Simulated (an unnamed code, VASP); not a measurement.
Ca: VASP beside the unnamed code

File POSCAR:

```
Ca
1.0
    0.0000000000      2.7835023068      2.7835023068
    2.7835023068      0.0000000000      2.7835023068
    2.7835023068      2.7835023068      0.0000000000
Ca
1
Direct
    0.0000000000      0.0000000000      0.0000000000
```

Contents of INCAR.step1:

```
PREC = Accurate ; ENCUT = 520
ISMEAR = 1 ; SIGMA = 0.6
LREAL = F ; LASPH = T
NELM = 100 ; NBANDS = 11
GGA = PE ; ALGO = Normal
EDIFF = 1E-4 ; LWAVE = T
LCHARG = F
```

INCAR.step2

```
PREC = Accurate ; ENCUT = 520
EDIFF = 1E-7 ; ISMEAR = 1
SIGMA = 0.6 ; LREAL = F
LASPH = T ; NELM = 100
ALGO = Normal ; ISIF = 2
LWAVE = F ; LCHARG = T
METAGGA = R2SCAN ; LMIXTAU = T
LELF = T ; LVHAR = T
NBANDS = 11 ; ISTART = 1
```

The input KPOINTS:

```
regular mesh
0
Gamma
  10 10 10
```

Input for the unnamed code:

```yaml
crystal:
  lattice:
    - [0.0, 2.7835023068, 2.7835023068]
    - [2.7835023068, 0.0, 2.7835023068]
    - [2.7835023068, 2.7835023068, 0.0]
  atoms:
    - { symbol: Ca, position: [0.0, 0.0, 0.0] }
hamiltonian:
  xc: r2scan
  pseudopotentials:
    kind: paw
    paw:
      Ca: "pseudopotentials/Ca.paw"
basis:
  ecutwfc: 500
  fft_grid_basis: typed
kpoints:
  mp_grid: { grid: [10, 10, 10], shift: [0, 0, 0] }
magnetization:
  spin_polarized: false
scf:
  occupations: { method: cold, width: 0.6 }
  lower_state_search: "off"
output:
  stress: true
```

Alike in both runs: task single point; functional r2SCAN; k mesh 10 × 10 × 10; no spin polarisation.

|  | VASP | unnamed code |
| --- | --- | --- |
| version | VASP 6.6.1 | unnamed code |
| potentials or method | VASP PAW PBE potentials, release 64 (Ca_sv) | plane waves (500 eV) with PAW, scalar-relativistic |
| plane-wave cutoff (eV) | 520 | 500 |
| occupations | methfessel-paxton of order 1, width 0.6 eV | cold, width 0.6 eV |
| valence electrons in the cell | 10 | 10 |

|  | VASP | unnamed code | unnamed code less VASP |
| --- | --- | --- | --- |
| pressure (GPa) | 0.0 | 0.0 | +0.01 |

VASP's potentials were made for PBE, not for r2SCAN.

Run times:

|  | VASP | unnamed code |
| --- | --- | --- |
| wall time | not given | 1.5 s |
| run on | 1 core | 2 threads |
| processor | Intel Xeon 8259CL | Arm Neoverse V1 |
| launch command | `mpirun -np 1 vasp_std > vasp.out` | `dft run input.yaml --threads 2 --pin off --max-ram 5120MiB --backend cpu --events-out ev --progress --plain --runs-dir out` |

Each run was timed once on a shared host, so it is rough. A time includes anything else that the run computed. The unnamed code was a development build. These times show the scale of the cost.
